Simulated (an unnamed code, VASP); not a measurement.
**Two plane-wave programs on Ta2N**

File INCAR:

```
SYSTEM = Ta2N
  PREC = Accurate
  ENCUT = 700
  EDIFF = 1E-6
  ISMEAR = 0
  SIGMA = 0.15
  LREAL = .False.
  LASPH = .True.
  NELM = 120
  ALGO = Normal
  ISIF = 2
  LWAVE = .False.
  LCHARG = .True.
  GGA = CA
  LELF = .True.
  LVHAR = .True.
  NBANDS = 56
  GGA_COMPAT = .False.
```

The input KPOINTS:

```
regular mesh
0
Gamma
  9 9 8
  0 0 0
```

The input POSCAR:

```
Ta2N
1.0
    5.1609728685      0.0000000000      0.0000000000
   -2.5804864342      4.4695336123      0.0000000000
    0.0000000000      0.0000000000      5.0128529472
Ta N
6 3
Direct
    0.7147405334      0.7147405334      0.7526041962
    0.0000000000      0.2852594666      0.7526041962
    0.2852594666      0.0000000000      0.7526041962
    0.2852594666      0.2852594666      0.2473958038
    0.0000000000      0.7147405334      0.2473958038
    0.7147405334      0.0000000000      0.2473958038
    0.6666666667      0.3333333333      0.5000000000
    0.3333333333      0.6666666667      0.5000000000
    0.0000000000      0.0000000000      0.0000000000
```

Input for the unnamed code:

```yaml
crystal:
  lattice:
    - [5.1609728685, 0.0, 0.0]
    - [-2.5804864342, 4.4695336123, 0.0]
    - [0.0, 0.0, 5.0128529472]
  atoms:
    - { symbol: Ta, position: [0.7147405334, 0.7147405334, 0.7526041962] }
    - { symbol: Ta, position: [0.0, 0.2852594666, 0.7526041962] }
    - { symbol: Ta, position: [0.2852594666, 0.0, 0.7526041962] }
    - { symbol: Ta, position: [0.2852594666, 0.2852594666, 0.2473958038] }
    - { symbol: Ta, position: [0.0, 0.7147405334, 0.2473958038] }
    - { symbol: Ta, position: [0.7147405334, 0.0, 0.2473958038] }
    - { symbol: "N", position: [0.6666666667, 0.3333333333, 0.5] }
    - { symbol: "N", position: [0.3333333333, 0.6666666667, 0.5] }
    - { symbol: "N", position: [0.0, 0.0, 0.0] }
basis:
  ecutwfc: 520.0
kpoints:
  mp_grid: { grid: [9, 9, 8] }
hamiltonian:
  xc: lda
  pseudopotentials: { kind: paw, paw: { folder: soft_1 } }
scf:
  occupations: { method: gaussian, width: 0.15 }
output:
  forces: true
  stress: true
  eigenvalues: true
```

Alike in both runs: task single point; functional LDA; k mesh 9 × 9 × 8; occupations gaussian, width 0.15 eV; no spin polarisation.

|  | VASP | unnamed code |
| --- | --- | --- |
| version | VASP 6.6.1 | unnamed code |
| potentials or method | VASP PAW LDA potentials, release 64 (Ta_sv_GW, N) | scalar-relativistic, plane waves, PAW |
| plane-wave cutoff (eV) | 700 | 520 |
| valence electrons in the cell | 93 | 93 |

The unnamed code gave:

* gap on the k mesh at the Fermi level (eV): none
* pressure (GPa): 26.2
* traceless stress, the component that is largest in VASP (GPa): -12.64
* rms of the force components (eV/Å): 4.809

Question: What did VASP give for the same quantities?

Answer: gap on the k mesh at the Fermi level (eV): none; pressure (GPa): 27.4; traceless stress, the component that is largest in VASP (GPa): -12.49; rms of the force components (eV/Å): 4.866.

The unnamed code warns that its potentials were made for another functional, while VASP's fit it. LDA's correlation is that of Perdew and Zunger in VASP and of Perdew and Wang (1992) in the unnamed code. Atom by atom the forces differ by 0.057 eV/Å (rms over components). A gap of «none» marks a metal or a gap that the smearing closes.

Neither program's run includes spin-orbit coupling.

Time and hardware:

|  | unnamed code | VASP |
| --- | --- | --- |
| wall time | 9.1 s | not given |
| run on | 4 threads | 1 core |
| processor | AMD EPYC 7R43 (Zen 3) | AMD EPYC 9R45 (Zen 5) |
| launch command | `dft run input.yaml --threads 4 --pin off --max-ram 8192MiB --backend cpu --events-out ev --progress --plain --runs-dir out` | `mpirun -np 1 vasp_std > vasp.out` |

Each time is that of a single run on a shared host, so it is rough. A time includes anything else that the run computed. The unnamed code was a development build.
